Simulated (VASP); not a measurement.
# BP (g.b) in VASP: single point with PBE+D4

Aim: the single point of BP (g.b) with PBE+D4.

Everything below comes from runs of VASP 6.6.1. Logs are shortened: lines on timing, memory, paths and dates and some standing lists are left out, and cuts for length are marked.

## Step 1: The cell of the first run

The cell holds a slab with vacuum, 2 atoms: a = 3.161 Å, b = 3.161 Å, c = 18.200 Å, α = 90.00°, β = 90.00°, γ = 120.00°.

## Step 2: Single point, PBE+D4

INCAR

```
SYSTEM = BP
  PREC = Accurate
  ENCUT = 420
  EDIFF = 1E-6
  ISMEAR = 0
  SIGMA = 0.04
  LREAL = .False.
  LASPH = .True.
  NELM = 120
  ALGO = Normal
  ISIF = 2
  LWAVE = .False.
  LCHARG = .False.
  LDIPOL = .True.
  IDIPOL = 3
  DIPOL = 0.5 0.5 0.602
  GGA = PE
  IVDW = 13
  NBANDS = 11
  GGA_COMPAT = .False.
  NELMDL = -8
```

KPOINTS

```
Automatic mesh
0
Gamma
  12 12 1
  0 0 0
```

POSCAR

```
BP
1.0
    3.1606253733      0.0000000000      0.0000000000
   -1.5803126867      2.7371818651      0.0000000000
    0.0000000000      0.0000000000     18.2000000000
B P
1 1
Direct
    0.0000000000      0.0000000000      0.6024407850
    0.6666666667      0.3333333333      0.6022614206
```

Potentials or basis: VASP PAW PBE potentials, release 64 (B, P).

Started as:

```
$ cat potpaw_PBE.64/B/POTCAR potpaw_PBE.64/P/POTCAR > POTCAR
$ mpirun -np 1 vasp_std > vasp.out
```

OUTCAR:

```text
SYSTEM = BP
   PREC = Accurate
   ENCUT = 420
   EDIFF = 1E-6
   ISMEAR = 0
   LREAL = .False.
   LASPH = .True.
   NELM = 120
   ISIF = 2
   GGA = PE
   IVDW = 13
   NELMDL = -8

 ion  position               nearest neighbor table
   1  0.000  0.000  0.602-   2 1.82   2 1.82   2 1.82
   2  0.667  0.333  0.602-   1 1.82   1 1.82   1 1.82

  LATTYP: Found a hexagonal cell.
 ALAT       =     3.1606253733
 C/A-ratio  =     5.7583540757

  Lattice vectors:

 A1 = (   3.1606253733,   0.0000000000,   0.0000000000)
 A2 = (  -1.5803126867,   2.7371818651,   0.0000000000)
 A3 = (   0.0000000000,   0.0000000000,  18.2000000000)

Analysis of symmetry for initial positions (statically):
=====================================================================
 Subroutine PRICEL returns:
 Original cell was already a primitive cell.

 Routine SETGRP: Setting up the symmetry group for a
 hexagonal supercell.

 Subroutine GETGRP returns: Found  6 space group operations
 (whereof  6 operations were pure point group operations)
 out of a pool of 24 trial point group operations.

The static configuration has the point symmetry C_3v.

Analysis of symmetry for dynamics (positions and initial velocities):
=====================================================================
 Subroutine PRICEL returns:
 Original cell was already a primitive cell.

 Routine SETGRP: Setting up the symmetry group for a
 hexagonal supercell.

 Subroutine GETGRP returns: Found  6 space group operations
 (whereof  6 operations were pure point group operations)
 out of a pool of 24 trial point group operations.

The dynamic configuration has the point symmetry C_3v.

 Subroutine INISYM returns: Found  6 space group operations
 (whereof  6 operations are pure point group operations),
 and found     1 'primitive' translations

----------------------------------------------------------------------------------------

                                     Primitive cell

  volume of cell :     157.4520

  direct lattice vectors                    reciprocal lattice vectors
     3.160625373  0.000000000  0.000000000     0.316393081  0.182669631  0.000000000
    -1.580312687  2.737181865  0.000000000     0.000000000  0.365339261  0.000000000
     0.000000000  0.000000000 18.200000000     0.000000000  0.000000000  0.054945055

  length of vectors
     3.160625373  3.160625373 18.200000000     0.365339261  0.365339261  0.054945055

  position of ions in fractional coordinates (direct lattice)
     0.000000000  0.000000000  0.602440785
     0.666666667  0.333333333  0.602261421

  ion indices of the primitive-cell ions
   primitive index   ion index
                 1           1
                 2           2

----------------------------------------------------------------------------------------

 KPOINTS: Automatic mesh

Automatic generation of k-mesh.
 Grid dimensions read from file:
 generate k-points for:   12   12    1

 Generating k-lattice:

  Cartesian coordinates                     Fractional coordinates (reciprocal lattice)
     0.026366090  0.015222469  0.000000000     0.083333333  0.000000000  0.000000000
     0.000000000  0.030444938  0.000000000     0.000000000  0.083333333  0.000000000
     0.000000000  0.000000000  0.054945055     0.000000000  0.000000000  1.000000000

  Length of vectors
     0.030444938  0.030444938  0.054945055

  Shift w.r.t. Gamma in fractional coordinates (k-lattice)
     0.000000000  0.000000000  0.000000000

 Subroutine IBZKPT returns following result:
 ===========================================

 Found     19 irreducible k-points:

 Following reciprocal coordinates:
            Coordinates               Weight
  0.000000  0.000000  0.000000      1.000000
  0.083333  0.000000  0.000000      6.000000
  0.166667  0.000000  0.000000      6.000000
  0.250000  0.000000  0.000000      6.000000
  0.333333  0.000000  0.000000      6.000000
  0.416667  0.000000  0.000000      6.000000
[... 11 lines left out ...]
  0.333333  0.250000  0.000000     12.000000
  0.333333  0.333333  0.000000      2.000000
   k-points           NKPTS =     19   k-points in BZ     NKDIM =     19   number of bands    NBANDS=     11
   number of dos      NEDOS =    301   number of ions     NIONS =      2
   total plane-waves  NPLWV =  72576
   dimension x,y,z NGX =    24 NGY =   24 NGZ =  126
   dimension x,y,z NGXF=    48 NGYF=   48 NGZF=  252
   ions per type =               1   1
   NGX,Y,Z   is equivalent  to a cutoff of  12.62, 12.62, 11.51 a.u.
   NGXF,Y,Z  is equivalent  to a cutoff of  25.25, 25.25, 23.02 a.u.
 SYSTEM =  BP
   PREC   = accura    normal or accurate (medium, high low for compatibility)
   ISTART =      0    job   : 0-new  1-cont  2-samecut
   ICHARG =      2    charge: 1-file 2-atom 10-const
   ISPIN  =      1    spin polarized calculation?
   LNONCOLLINEAR =      F non collinear calculations
   LSORBIT =      F    spin-orbit coupling
   LASPH  =      T    aspherical Exc in radial PAW
   ENCUT  =  420.0 eV  30.87 Ry    5.56 a.u.   5.28  5.28 30.41*2*pi/ulx,y,z
   NELM   =    120;   NELMIN=  2; NELMDL= -8     # of ELM steps
   EDIFF  = 0.1E-05   stopping-criterion for ELM
   LREAL  =      F    real-space projection
   EDIFFG = 0.1E-04   stopping-criterion for IOM
   NSW    =      0    number of steps for IOM
   IBRION =     -1    ionic relax: 0-MD 1-quasi-New 2-CG
   NFREE  =      0    steps in history (QN), initial steepest desc. (CG)
   ISIF   =      2    stress and relaxation
   ISYM   =      2    0-nonsym 1-usesym 2-fastsym
   POTIM  = 0.5000    time-step for ionic-motion
   TEBEG  =    0.0;   TEEND  =   0.0 temperature during run
   PSTRESS=    0.0 pullay stress
   NELECT =       8.0000    total number of electrons
   NUPDOWN=      -1.0000    fix difference up-down
   EMIN   =  10.00;   EMAX   =-10.00  energy-range for DOS
   EFERMI =   0.00;   METHOD = LEGACY
   ISMEAR =     0;   SIGMA  =   0.04  broadening in eV -4-tet -1-fermi 0-gaus
   EFERMI_NEDOS =   21; number of points for ismear=-14 and -15
   IALGO  =     38    algorithm
   IMIX   =      4    mixing-type and parameters
     AMIX     =   0.40;   BMIX     =  1.00
     AMIX_MAG =   1.60;   BMIX_MAG =  1.00
  volume/ion in A,a.u.               =      78.73       531.27
  Fermi-wavevector in a.u.,A,eV,Ry     =   0.606348  1.145832  5.002294  0.367658
  Thomas-Fermi vector in A             =   1.660409
   LORBIT       =      0    0 simple, 1 ext, 2 COOP (PROOUT), +10 PAW based schemes
   GGA     = PE    functional components
   LHFCALC =     F    Hartree Fock is set to
   AEXX    =    0.0000 exact exchange contribution
   IVDW    =    13    specifies the selected vdW correction
   LEPSILON=     F    determine dielectric tensor
   LRPA    =     F    only Hartree local field effects (RPA)
 non-spin polarized calculation
 Gauss-broadening in eV      SIGMA  =   0.04
  energy-cutoff  :      420.00
  volume of cell :      157.45
 maximum number of plane-waves:      3100
 NGX is ok and might be reduce to    24
   NGX = 11   NGY = 11   NGZ = 61

 dipolmoment           0.000000      0.000000     -0.000014 electrons x Angstroem

 number of electron       8.0000001 magnetization

 dipolmoment           0.000000      0.000000      0.000085 electrons x Angstroem

 Free energy of the ion-electron system (eV)
  ---------------------------------------------------
  ext. energy  EPLUGINS =         0.00000000
  ---------------------------------------------------
  free energy    TOTEN  =       -12.14278931 eV

  energy without entropy =      -12.14278931  energy(sigma->0) =      -12.14278931

 E-fermi :  -3.0712     XC(G=0):  -2.3754

 val. band max:       -3.2441249938   @ k =   0.3333   0.3333   0.0000
 cond. band min:      -2.3912864074   @ k =   0.3333   0.3333   0.0000
 fundamental gap:      0.8528385864
 Fermi energy:        -3.0712198002

 k-point     1 :       0.0000    0.0000    0.0000
  band No.  band energies     occupation
      1     -17.1838      2.00000
      2      -7.5982      2.00000
      3      -4.8664      2.00000
      4      -4.8664      2.00000
      5       0.4228      0.00000
      6       1.5585      0.00000
      7       1.5585      0.00000
      8       1.6052      0.00000
      9       1.9558      0.00000
     10       2.9129      0.00000
     11       3.2982      0.00000

 k-point     2 :       0.0833    0.0000    0.0000
  band No.  band energies     occupation
      1     -17.0742      2.00000
      2      -7.4792      2.00000
      3      -5.4058      2.00000
      4      -5.0807      2.00000
      5       0.5470      0.00000
      6       1.3835      0.00000
      7       1.7414      0.00000
      8       2.0071      0.00000
      9       2.1032      0.00000
     10       3.3217      0.00000
     11       3.4333      0.00000

 k-point     3 :       0.1667    0.0000    0.0000
  band No.  band energies     occupation
      1     -16.7483      2.00000
      2      -7.1248      2.00000
      3      -6.6889      2.00000
      4      -5.5739      2.00000
      5       0.7904      0.00000
      6       1.1268      0.00000
      7       2.1475      0.00000
      8       2.5225      0.00000
      9       3.1982      0.00000
     10       3.7041      0.00000
     11       3.9000      0.00000
[... 197 lines left out ...]
 k-point    18 :       0.3333    0.2500    0.0000
  band No.  band energies     occupation
      1     -13.8476      2.00000
      2     -11.1909      2.00000
      3      -9.2524      2.00000
      4      -3.7792      2.00000
      5      -1.9018      0.00000
      6       3.4326      0.00000
      7       3.4907      0.00000
      8       4.9194      0.00000
      9       6.0652      0.00000
     10       6.8101      0.00000
     11       7.0959      0.00000

 k-point    19 :       0.3333    0.3333    0.0000
  band No.  band energies     occupation
      1     -13.5705      2.00000
      2     -11.2523      2.00000
      3      -9.7191      2.00000
      4      -3.2441      2.00000
      5      -2.3913      0.00000
      6       3.1130      0.00000
      7       4.2432      0.00000
      8       5.3861      0.00000
      9       6.6790      0.00000
     10       7.6500      0.00000
     11       7.7299      0.00000

------------------------ aborting loop because EDIFF is reached ----------------------------------------

 vacuum level on the upper side and lower side of the slab       (xc-potential included)        -0.192        -0.199

  DFT-D4 for vdW energy calculation

  Edisp (eV):   -0.31405

  FORCE on cell =-STRESS in cart. coord.  units (eV):
  Direction    XX          YY          ZZ          XY          YZ          ZX
  --------------------------------------------------------------------------------------
  -------------------------------------------------------------------------------------
  Total       1.40318     1.40318    -0.00481    -0.00000     0.00000    -0.00000
  in kB      14.27828    14.27828    -0.04898    -0.00000     0.00000    -0.00000
  external pressure =        9.50 kB  Pullay stress =        0.00 kB

 VOLUME and BASIS-vectors are now :
 -----------------------------------------------------------------------------
  energy-cutoff  :      420.00
  volume of cell :      157.45
      direct lattice vectors                 reciprocal lattice vectors
     3.160625373  0.000000000  0.000000000     0.316393081  0.182669631  0.000000000
    -1.580312687  2.737181865  0.000000000     0.000000000  0.365339261  0.000000000
     0.000000000  0.000000000 18.200000000     0.000000000  0.000000000  0.054945055

 POSITION                                       TOTAL-FORCE (eV/Angst)
 -----------------------------------------------------------------------------------
      0.00000      0.00000     10.96442        -0.000000      0.000000     -0.007549
      1.58031      0.91239     10.96116         0.000000     -0.000000      0.007549
 -----------------------------------------------------------------------------------
    total drift:                                0.000000     -0.000000     -0.000217

  FREE ENERGIE OF THE ION-ELECTRON SYSTEM (eV)
  ---------------------------------------------------
  free  energy   TOTEN  =       -12.4568394950 eV

  energy  without entropy=      -12.4568394950  energy(sigma->0) =      -12.45683949

 vacuum level on the upper side and lower side of the slab         1.713         1.706
```

Wall time 38 s (1 thread of AMD EPYC 7R13 (Zen 3), shared host); peak memory 0.22 GiB.

What came out:

```yaml
Free_energy: -12.4568 eV
Largest_force: 0.008 eV/Å
Band_gap_on_the_k_mesh: 0.85 eV, direct
Dispersion_energy_per_atom: -0.157 eV
```

Forces in eV/Å, atoms in the order of the input:
```
B    0.000  0.000 -0.008
P    0.000  0.000  0.008
```
